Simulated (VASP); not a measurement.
# Ti2SeS (P-3m1) in VASP: single point with PBE

Aim: the single point of Ti2SeS with PBE.

Program: VASP 6.6.1. These are calculated values, not measurements. Logs are shortened: lines on timing, memory, paths and dates and some standing lists are left out, and cuts for length are marked.

## (1) The cell of the first run

The structure is trigonal, space group P-3m1 (No. 164). Conventional cell: a = 3.415 Å, b = 3.415 Å, c = 6.569 Å, α = 90.00°, β = 90.00°, γ = 120.00°. Within 3.2 Å of Ti (site symmetry 3m) lie 3 S at 2.45 Å and 3 Se at 2.69 Å. Within 3.5 Å of Se (site symmetry -3m) lie 6 Ti at 2.69 Å and 2 S at 3.28 Å and 6 Se at 3.42 Å. S (site symmetry -3m) has 6 Ti at 2.45 Å and 2 Se at 3.28 Å and 6 S at 3.42 Å within 3.5 Å.

The cell was generated, and may not be a known phase.

## (2) Single point, PBE, collinear spin

Input file INCAR:

```
SYSTEM = Ti2SeS
  PREC = Accurate
  ENCUT = 500
  EDIFF = 1E-6
  ISMEAR = 0
  SIGMA = 0.15
  LREAL = .FALSE.
  LASPH = .TRUE.
  NELM = 200
  ALGO = Normal
  ISIF = 2
  LWAVE = .FALSE.
  LCHARG = .FALSE.
  ISPIN = 2
  MAGMOM = 1 1 0 0
  LORBIT = 11
  LMAXMIX = 4
  GGA = PE
  NBANDS = 30
  GGA_COMPAT = .FALSE.
```

Input file KPOINTS:

```
Automatic mesh
0
G
  4 4 3
  0 0 0
```

Input file POSCAR:

```
Ti2SeS
1.0
    3.4152020688      0.0000000027      0.0000000000
   -1.7076010367      2.9576517493      0.0000000000
    0.0000000000      0.0000000000      6.5690431052
Ti Se S
2 1 1
Direct
    0.3333333333      0.6666666667      0.2784749355
    0.6666666667      0.3333333333      0.7215250645
    0.0000000000      0.0000000000      0.0000000000
    0.0000000000      0.0000000000      0.5000000000
```

Potentials or basis: VASP PAW PBE potentials, release 64 (Ti_sv, Se, S).

On the command line:

```
$ cat potpaw_PBE.64/Ti_sv/POTCAR potpaw_PBE.64/Se/POTCAR potpaw_PBE.64/S/POTCAR > POTCAR
$ mpirun -np 1 vasp_std > vasp.out
```

OUTCAR:

```text
SYSTEM = Ti2SeS
   PREC = Accurate
   ENCUT = 500
   EDIFF = 1E-6
   ISMEAR = 0
   LREAL = .FALSE.
   LASPH = .TRUE.
   NELM = 200
   ISIF = 2
   ISPIN = 2
   LORBIT = 11
   GGA = PE

 ion  position               nearest neighbor table
   1  0.333  0.667  0.278-   4 2.45   4 2.45   4 2.45   3 2.69   3 2.69   3 2.69
   2  0.667  0.333  0.722-   4 2.45   4 2.45   4 2.45   3 2.69   3 2.69   3 2.69
   3  0.000  0.000  0.000-   1 2.69   2 2.69   1 2.69   2 2.69   2 2.69   1 2.69
   4  0.000  0.000  0.500-   1 2.45   2 2.45   1 2.45   2 2.45   2 2.45   1 2.45

  LATTYP: Found a hexagonal cell.
 ALAT       =     3.4152020688
 C/A-ratio  =     1.9234712831

  Lattice vectors:

 A1 = (   3.4152020688,   0.0000000027,   0.0000000000)
 A2 = (  -1.7076010367,   2.9576517493,   0.0000000000)
 A3 = (   0.0000000000,   0.0000000000,   6.5690431052)

Analysis of symmetry for initial positions (statically):
=====================================================================
 Subroutine PRICEL returns:
 Original cell was already a primitive cell.

 Routine SETGRP: Setting up the symmetry group for a
 hexagonal supercell.

 Subroutine GETGRP returns: Found 12 space group operations
 (whereof 12 operations were pure point group operations)
 out of a pool of 24 trial point group operations.

The static configuration has the point symmetry D_3d.

Analysis of symmetry for dynamics (positions and initial velocities):
=====================================================================
 Subroutine PRICEL returns:
 Original cell was already a primitive cell.

 Routine SETGRP: Setting up the symmetry group for a
 hexagonal supercell.

 Subroutine GETGRP returns: Found 12 space group operations
 (whereof 12 operations were pure point group operations)
 out of a pool of 24 trial point group operations.

The dynamic configuration has the point symmetry D_3d.

Analysis of structural, dynamic, and magnetic symmetry:
=====================================================================
 Subroutine PRICEL returns:
 Original cell was already a primitive cell.

 Routine SETGRP: Setting up the symmetry group for a
 hexagonal supercell.

 Subroutine GETGRP returns: Found 12 space group operations
 (whereof 12 operations were pure point group operations)
 out of a pool of 24 trial point group operations.

The overall configuration has the point symmetry D_3d.

 Subroutine INISYM returns: Found 12 space group operations
 (whereof 12 operations are pure point group operations),
 and found     1 'primitive' translations

----------------------------------------------------------------------------------------

                                     Primitive cell

  volume of cell :      66.3538

  direct lattice vectors                    reciprocal lattice vectors
     3.415202069  0.000000003  0.000000000     0.292808443  0.169053034  0.000000000
    -1.707601037  2.957651749  0.000000000    -0.000000000  0.338106067  0.000000000
     0.000000000  0.000000000  6.569043105     0.000000000  0.000000000  0.152229173

  length of vectors
     3.415202069  3.415202069  6.569043105     0.338106067  0.338106067  0.152229173

  position of ions in fractional coordinates (direct lattice)
     0.333333333  0.666666667  0.278474936
     0.666666667  0.333333333  0.721525064
     0.000000000  0.000000000  0.000000000
     0.000000000  0.000000000  0.500000000

  ion indices of the primitive-cell ions
   primitive index   ion index
                 1           1
                 2           2
                 3           3
                 4           4

----------------------------------------------------------------------------------------

 KPOINTS: Automatic mesh

Automatic generation of k-mesh.
 Grid dimensions read from file:
 generate k-points for:    4    4    3

 Generating k-lattice:

  Cartesian coordinates                     Fractional coordinates (reciprocal lattice)
     0.073202111  0.042263258  0.000000000     0.250000000  0.000000000  0.000000000
    -0.000000000  0.084526517  0.000000000    -0.000000000  0.250000000  0.000000000
     0.000000000  0.000000000  0.050743058     0.000000000  0.000000000  0.333333333

  Length of vectors
     0.084526517  0.084526517  0.050743058

  Shift w.r.t. Gamma in fractional coordinates (k-lattice)
     0.000000000  0.000000000  0.000000000

 Subroutine IBZKPT returns following result:
 ===========================================

 Found      9 irreducible k-points:

 Following reciprocal coordinates:
            Coordinates               Weight
  0.000000  0.000000  0.000000      1.000000
  0.250000  0.000000  0.000000      6.000000
  0.500000  0.000000  0.000000      3.000000
  0.250000  0.250000  0.000000      6.000000
  0.000000  0.000000  0.333333      2.000000
  0.250000  0.000000  0.333333      6.000000
 -0.000000  0.250000  0.333333      6.000000
  0.500000  0.000000  0.333333      6.000000
  0.250000  0.250000  0.333333     12.000000
   k-points           NKPTS =      9   k-points in BZ     NKDIM =      9   number of bands    NBANDS=     30
   number of dos      NEDOS =    301   number of ions     NIONS =      4
   total plane-waves  NPLWV =  37632
   dimension x,y,z NGX =    28 NGY =   28 NGZ =   48
   dimension x,y,z NGXF=    56 NGYF=   56 NGZF=   96
   ions per type =               2   1   1
   NGX,Y,Z   is equivalent  to a cutoff of  13.63, 13.63, 12.15 a.u.
   NGXF,Y,Z  is equivalent  to a cutoff of  27.26, 27.26, 24.30 a.u.
 SYSTEM =  Ti2SeS
   PREC   = accura    normal or accurate (medium, high low for compatibility)
   ISTART =      0    job   : 0-new  1-cont  2-samecut
   ICHARG =      2    charge: 1-file 2-atom 10-const
   ISPIN  =      2    spin polarized calculation?
   LNONCOLLINEAR =      F non collinear calculations
   LSORBIT =      F    spin-orbit coupling
   LASPH  =      T    aspherical Exc in radial PAW
   ENCUT  =  500.0 eV  36.75 Ry    6.06 a.u.   6.23  6.23 11.98*2*pi/ulx,y,z
   NELM   =    200;   NELMIN=  2; NELMDL= -5     # of ELM steps
   EDIFF  = 0.1E-05   stopping-criterion for ELM
   LREAL  =      F    real-space projection
   EDIFFG = 0.1E-04   stopping-criterion for IOM
   NSW    =      0    number of steps for IOM
   IBRION =     -1    ionic relax: 0-MD 1-quasi-New 2-CG
   NFREE  =      0    steps in history (QN), initial steepest desc. (CG)
   ISIF   =      2    stress and relaxation
   ISYM   =      2    0-nonsym 1-usesym 2-fastsym
   POTIM  = 0.5000    time-step for ionic-motion
   TEBEG  =    0.0;   TEEND  =   0.0 temperature during run
   PSTRESS=    0.0 pullay stress
   NELECT =      36.0000    total number of electrons
   NUPDOWN=      -1.0000    fix difference up-down
   EMIN   =  10.00;   EMAX   =-10.00  energy-range for DOS
   EFERMI =   0.00;   METHOD = LEGACY
   ISMEAR =     0;   SIGMA  =   0.15  broadening in eV -4-tet -1-fermi 0-gaus
   EFERMI_NEDOS =   21; number of points for ismear=-14 and -15
   IALGO  =     38    algorithm
   IMIX   =      4    mixing-type and parameters
     AMIX     =   0.40;   BMIX     =  1.00
     AMIX_MAG =   1.60;   BMIX_MAG =  1.00
  volume/ion in A,a.u.               =      16.59       111.94
  Fermi-wavevector in a.u.,A,eV,Ry     =   1.335223  2.523206 24.256746  1.782821
  Thomas-Fermi vector in A             =   2.463944
   LORBIT       =     11    0 simple, 1 ext, 2 COOP (PROOUT), +10 PAW based schemes
   GGA     = PE    functional components
   LHFCALC =     F    Hartree Fock is set to
   AEXX    =    0.0000 exact exchange contribution
   IVDW    =     0    specifies the selected vdW correction
   LEPSILON=     F    determine dielectric tensor
   LRPA    =     F    only Hartree local field effects (RPA)
 spin polarized calculation
 Gauss-broadening in eV      SIGMA  =   0.15
  energy-cutoff  :      500.00
  volume of cell :       66.35
 maximum number of plane-waves:      1715
 NGX is ok and might be reduce to    28

 number of electron      36.0000002 magnetization       0.0037747

 Free energy of the ion-electron system (eV)
  ---------------------------------------------------
  ext. energy  EPLUGINS =         0.00000000
  ---------------------------------------------------
  free energy    TOTEN  =       -27.47177100 eV

  energy without entropy =      -27.42144162  energy(sigma->0) =      -27.44660631

 E-fermi :   9.0078     XC(G=0): -11.3328

 val. band max:        8.9378709522   @ k =   0.0000   0.0000   0.3333
 cond. band min:       9.0541497023   @ k =   0.2500   0.2500   0.0000
 fundamental gap:      0.1162787501
 Fermi energy:         9.0078459761

 spin component 1

 k-point     1 :       0.0000    0.0000    0.0000
  band No.  band energies     occupation
      1     -48.5611      1.00000
      2     -48.5536      1.00000
      3     -24.9622      1.00000
      4     -24.8679      1.00000
      5     -24.7740      1.00000
      6     -24.7740      1.00000
[... 286 lines left out ...]
     29      16.6445      0.00000
     30      16.8169      0.00000
 Fermi energy:         9.0078459761

 spin component 2

 k-point     1 :       0.0000    0.0000    0.0000
  band No.  band energies     occupation
      1     -48.5597      1.00000
      2     -48.5522      1.00000
      3     -24.9609      1.00000
      4     -24.8666      1.00000
      5     -24.7726      1.00000
      6     -24.7726      1.00000
[... 286 lines left out ...]
     29      16.6452      0.00000
     30      16.8177      0.00000

------------------------ aborting loop because EDIFF is reached ----------------------------------------

  FORCE on cell =-STRESS in cart. coord.  units (eV):
  Direction    XX          YY          ZZ          XY          YZ          ZX
  --------------------------------------------------------------------------------------
  -------------------------------------------------------------------------------------
  Total       -0.1585696     -0.1585696      0.1139584     -0.0000000     -0.0000000      0.0000000
  in kB       -3.8288212     -3.8288212      2.7516376     -0.0000000     -0.0000000      0.0000000
  external PRESSURE =      -1.6353350 kB  Pullay stress =       0.0000000 kB

 VOLUME and BASIS-vectors are now :
 -----------------------------------------------------------------------------
  energy-cutoff  :      500.00
  volume of cell :       66.35
      direct lattice vectors                 reciprocal lattice vectors
     3.415202069  0.000000003  0.000000000     0.292808443  0.169053034  0.000000000
    -1.707601037  2.957651749  0.000000000    -0.000000000  0.338106067  0.000000000
     0.000000000  0.000000000  6.569043105     0.000000000  0.000000000  0.152229173

 POSITION                                       TOTAL-FORCE (eV/Angst)
 -----------------------------------------------------------------------------------
     -0.00000      1.97177      1.82931        -0.000000      0.000000     -0.052000
      1.70760      0.98588      4.73973         0.000000     -0.000000      0.052000
      0.00000      0.00000      0.00000         0.000000      0.000000      0.000000
      0.00000      0.00000      3.28452         0.000000      0.000000      0.000000
 -----------------------------------------------------------------------------------
    total drift:                               -0.000000      0.000000      0.000000

  FREE ENERGIE OF THE ION-ELECTRON SYSTEM (eV)
  ---------------------------------------------------
  free  energy   TOTEN  =       -27.4717710036 eV

  energy  without entropy=      -27.4214416159  energy(sigma->0) =      -27.44660631

 total charge

# of ion       s       p       d       tot
------------------------------------------
    1        2.141   6.098   1.989  10.228
    2        2.141   6.098   1.989  10.228
    3        1.443   2.437   0.049   3.929
    4        1.313   2.476   0.000   3.789
--------------------------------------------------
tot          7.039  17.110   4.027  28.175

 magnetization (x)

# of ion       s       p       d       tot
------------------------------------------
    1        0.000   0.000   0.001   0.001
    2        0.000   0.000   0.001   0.001
    3        0.000  -0.000   0.000  -0.000
    4       -0.000  -0.000   0.000  -0.000
--------------------------------------------------
tot          0.000  -0.000   0.002   0.002
```

It took 60 s on 1 thread of Intel Xeon 8481C, shared host; peak memory 0.22 GiB.

What came out:

```
Free energy                                           : -27.4718 eV
Pressure                                              : -0.2 GPa
Largest force                                         : 0.052 eV/Å
Band gap on the k mesh                                : zero (filled and empty bands overlap)
Net moment                                            : 0.00 μB per cell
Valence electrons inside the program's atomic spheres : Ti 10.23; Se 3.93; S 3.79
```

Forces on the atoms (eV/Å):
```
Ti   0.000  0.000 -0.052
Ti   0.000  0.000  0.052
Se   0.000  0.000  0.000
S    0.000  0.000  0.000
```

Stress tensor (GPa, compression positive):
```
-0.38  0.00  0.00
 0.00 -0.38  0.00
 0.00  0.00  0.28
```

Caveat: the k points lie up to 0.53 Å⁻¹ apart, too coarse for converged energies and pressures of a metal.

The gap in the log of VASP goes by the Fermi energy; the results here count the filled bands.